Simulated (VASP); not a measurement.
# CuI (I-4m2) in VASP: notebook, part 2 of 2

VASP 6.6.1.

### Step 3. Single point, r2SCAN (film at in-plane strain +0.02)

POSCAR reads:

```
CuI
1.0
    3.0719311101      3.0719311101      0.0000000000
   -3.0719311101      3.0719311101      0.0000000000
    0.0000000000      3.0719311101      2.9303604617
Cu I
1 1
Direct
    0.7500000000      0.2500000000      0.5000000000
    0.0000000000      0.0000000000      0.0000000000
```

INCAR.step1 reads:

```
SYSTEM = CuI
ALGO     = Normal         ! electronic algorithm
EDIFF    = 1E-4           ! SCF threshold, eV
ENCUT    = 520            ! plane-wave cutoff, eV
GGA      = PE             ! functional
ISMEAR   = 0              ! smearing method
LASPH    = .TRUE.         ! aspherical terms in the spheres
LCHARG   = .FALSE.        ! write CHGCAR
LREAL    = .FALSE.        ! projectors in reciprocal space
LWAVE    = .TRUE.         ! write WAVECAR
NBANDS   = 16             ! bands
NELM     = 100            ! most SCF steps
PREC     = Accurate       ! precision mode
SIGMA    = 0.01           ! smearing width, eV
```

INCAR.step2 reads:

```
SYSTEM = CuI
ALGO     = Normal         ! electronic algorithm
EDIFF    = 1E-7           ! SCF threshold, eV
ENCUT    = 520            ! plane-wave cutoff, eV
ISIF     = 2              ! what is computed and relaxed
ISMEAR   = 0              ! smearing method
ISTART   = 1            
LASPH    = .TRUE.         ! aspherical terms in the spheres
LCHARG   = .TRUE.         ! write CHGCAR
LELF     = .TRUE.         ! ELF
LMIXTAU  = .TRUE.       
LREAL    = .FALSE.        ! projectors in reciprocal space
LVHAR    = .TRUE.       
LWAVE    = .FALSE.        ! write WAVECAR
METAGGA  = R2SCAN         ! meta-GGA
NBANDS   = 16             ! bands
NELM     = 100            ! most SCF steps
PREC     = Accurate       ! precision mode
SIGMA    = 0.01           ! smearing width, eV
```

KPOINTS reads:

```
k-points
0
G
  6 6 6
  0 0 0
```

Potentials or basis: VASP PAW PBE potentials, release 64 (Cu, I).

On the command line:

```sh
cat potpaw_PBE.64/Cu/POTCAR potpaw_PBE.64/I/POTCAR > POTCAR
cp INCAR.step1 INCAR
mpirun -np 1 vasp_std > vasp.out
cp INCAR.step2 INCAR
mpirun -np 1 vasp_std > vasp.out
```

OUTCAR:

```text
SYSTEM = CuI
   EDIFF = 1E-7
   ENCUT = 520
   ISIF = 2
   ISMEAR = 0
   ISTART = 1
   LASPH = .TRUE.
   LREAL = .FALSE.
   METAGGA = R2SCAN
   NELM = 100
   PREC = Accurate

 ion  position               nearest neighbor table
   1  0.750  0.250  0.500-   2 2.62   2 2.62   2 2.62   2 2.62
   2  0.000  0.000  0.000-   1 2.62   1 2.62   1 2.62   1 2.62

  LATTYP: Found a body centered tetragonal cell.
 ALAT       =     4.3443666386
 C/A-ratio  =     1.3490392066

  Lattice vectors:

[... 642 lines left out ...]

------------------------ aborting loop because EDIFF is reached ----------------------------------------

  FORCE on cell =-STRESS in cart. coord.  units (eV):
  Direction    XX          YY          ZZ          XY          YZ          ZX
  --------------------------------------------------------------------------------------
  -------------------------------------------------------------------------------------
  Total       -0.2884751     -0.2884751     -0.0137965      0.0000000     -0.0000000      0.0000000
  in kB       -8.3568943     -8.3568943     -0.3996722      0.0000000     -0.0000000      0.0000000
  external PRESSURE =      -5.7044869 kB  Pullay stress =       0.0000000 kB

 VOLUME and BASIS-vectors are now :
 -----------------------------------------------------------------------------
  energy-cutoff  :      520.00
  volume of cell :       55.31
      direct lattice vectors                 reciprocal lattice vectors
     3.071931110  3.071931110  0.000000000     0.162764067  0.162764067 -0.170627473
    -3.071931110  3.071931110  0.000000000    -0.162764067  0.162764067 -0.170627473
     0.000000000  3.071931110  2.930360462     0.000000000  0.000000000  0.341254946

 POSITION                                       TOTAL-FORCE (eV/Angst)
 -----------------------------------------------------------------------------------
      1.53597      4.60790      1.46518        -0.000000      0.000000      0.000000
      0.00000      0.00000      0.00000         0.000000     -0.000000      0.000000
 -----------------------------------------------------------------------------------
    total drift:                                0.000024     -0.000000     -0.000000

  FREE ENERGIE OF THE ION-ELECTRON SYSTEM (eV)
  ---------------------------------------------------
  free  energy   TOTEN  =       -35.7883406646 eV

  energy  without entropy=      -35.7883406646  energy(sigma->0) =      -35.78834066
```

OUTCAR.step1:

```text
SYSTEM = CuI
   EDIFF = 1E-4
   ENCUT = 520
   GGA = PE
   ISMEAR = 0
   LASPH = .TRUE.
   LREAL = .FALSE.
[... 677 lines left out ...]
      1.53597      4.60790      1.46518         0.000000      0.000000      0.000000
      0.00000      0.00000      0.00000        -0.000000     -0.000000      0.000000
 -----------------------------------------------------------------------------------
    total drift:                                0.000000     -0.000000     -0.000000

  FREE ENERGIE OF THE ION-ELECTRON SYSTEM (eV)
  ---------------------------------------------------
  free  energy   TOTEN  =        -5.5541042134 eV

  energy  without entropy=       -5.5541042134  energy(sigma->0) =       -5.55410421
```

OSZICAR.step1:

```text
N       E                     dE             d eps       ncg     rms          rms(c)
DAV:   1     0.931367964899E+02    0.93137E+02   -0.73646E+03   960   0.119E+03
DAV:   2    -0.143861370576E+00   -0.93281E+02   -0.84607E+02  1032   0.227E+02
DAV:   3    -0.561600260575E+01   -0.54721E+01   -0.54053E+01  1312   0.595E+01
DAV:   4    -0.576687269163E+01   -0.15087E+00   -0.15082E+00  1168   0.928E+00
DAV:   5    -0.577476368112E+01   -0.78910E-02   -0.78909E-02  1504   0.230E+00    0.528E+00
DAV:   6    -0.569826393792E+01    0.76500E-01   -0.26780E+00   976   0.440E+01    0.342E+00
DAV:   7    -0.555500448498E+01    0.14326E+00   -0.64319E-01  1016   0.263E+01    0.168E+00
DAV:   8    -0.555606534170E+01   -0.10609E-02   -0.32648E-02  1552   0.250E+00    0.443E-01
DAV:   9    -0.555392241353E+01    0.21429E-02   -0.84749E-03  1208   0.270E+00    0.124E-01
DAV:  10    -0.555409883651E+01   -0.17642E-03   -0.53686E-04  1192   0.180E-01    0.402E-02
DAV:  11    -0.555410421338E+01   -0.53769E-05   -0.14125E-04   992   0.345E-01
   1 F= -.55541042E+01 E0= -.55541042E+01  d E =-.284743E-24
```

Wall time 2.3 min (1 thread of Oxide Virtual Turin-like, shared host); peak memory 0.16 GiB.

What came out:

| Item | Value |
| --- | --- |
| Free energy | -35.7883 eV |
| Pressure | -0.6 GPa |
| Band gap on the k mesh | 1.59 eV |

Levels at points of the mesh, in eV from the valence-band top:
| k point | band 5 | band 6 | band 7 | band 8 | band 9 | band 10 | band 11 | band 12 | band 13 | band 14 |
| --- | --- | --- | --- | --- | --- | --- | --- | --- | --- | --- |
| (0.00, 0.00, 0.00) | -1.92 | -1.88 | -0.07 | -0.07 | 0.00 | 1.59 | 5.19 | 5.19 | 5.25 | 8.63 |
| (0.50, 0.00, 0.00) | -1.88 | -1.87 | -1.83 | -0.80 | -0.72 | 2.49 | 5.53 | 5.91 | 7.71 | 9.63 |
| (0.50, 0.50, 0.00) | -1.96 | -1.86 | -1.79 | -1.60 | -1.51 | 2.96 | 3.27 | 9.64 | 10.17 | 10.48 |
| (0.00, 0.00, 0.50) | -1.90 | -1.81 | -1.79 | -1.57 | -1.57 | 2.76 | 2.90 | 10.06 | 10.37 | 10.37 |

Caveat: the cell differs from its parent crystal (film at in-plane strain +0.02); the PAW data sets were made with another functional, which shifts forces and pressure a little; spin-orbit coupling is left out, which moves the levels of the heavy elements.

### Step 4. Single point, r2SCAN (in-plane strain +0.02)

Changes to POSCAR since step 3:

```diff
@@ -4,3 +4,3 @@
    -3.0719311101      3.0719311101      0.0000000000
-    0.0000000000      3.0719311101      2.9303604617
+    0.0000000000      3.0719311101      2.9755568008
 Cu I
```

INCAR.step1 reads:

```
SYSTEM = CuI
PREC = Accurate
ENCUT = 520
ISMEAR = 0
SIGMA = 0.01
LREAL = .FALSE.
LASPH = .TRUE.
NELM = 60
NBANDS = 16
GGA = PE
ALGO = Normal
EDIFF = 1E-4
LWAVE = .TRUE.
LCHARG = .FALSE.
```

INCAR.step2 reads:

```
SYSTEM = CuI
PREC = Accurate
ENCUT = 520
EDIFF = 1E-7
ISMEAR = 0
SIGMA = 0.01
LREAL = .FALSE.
LASPH = .TRUE.
NELM = 60
ALGO = Normal
ISIF = 2
LWAVE = .FALSE.
LCHARG = .FALSE.
METAGGA = R2SCAN
LMIXTAU = .TRUE.
NBANDS = 16
ISTART = 1
```

KPOINTS reads:

```
regular mesh
0
G
  6 6 6
  0 0 0
```

On the command line:

```sh
cat potpaw_PBE.64/Cu/POTCAR potpaw_PBE.64/I/POTCAR > POTCAR
cp INCAR.step1 INCAR
mpirun -np 1 vasp_std > vasp.out
cp INCAR.step2 INCAR
mpirun -np 1 vasp_std > vasp.out
```

It took 2.2 min on 1 thread of Oxide Virtual Turin-like, shared host; peak memory 0.17 GiB.

Results (log left out):

```yaml
Free_energy: -35.7863 eV
Pressure: -1.2 GPa
Band_gap_on_the_k_mesh: 1.56 eV
```

Stress tensor (GPa, compression positive):
```
-1.35  0.00  0.00
 0.00 -1.35  0.00
 0.00  0.00 -0.79
```

Levels at points of the mesh, in eV from the valence-band top:
```tsv
k point	band 6	band 7	band 8	band 9	band 10	band 11	band 12	band 13
(0.00, 0.00, 0.00)	-1.82	-0.05	-0.05	0.00	1.56	5.22	5.22	5.26
(0.50, 0.00, 0.00)	-1.80	-1.76	-0.75	-0.70	2.50	5.61	5.86	7.68
(0.50, 0.50, 0.00)	-1.78	-1.73	-1.52	-1.46	2.97	3.24	9.60	10.19
(0.00, 0.00, 0.50)	-1.74	-1.73	-1.50	-1.50	2.84	3.00	9.88	10.31
```

Caveat: the cell differs from its parent crystal (in-plane strain +0.02); the PAW data sets were made with another functional, which shifts forces and pressure a little; spin-orbit coupling is left out, which moves the levels of the heavy elements.
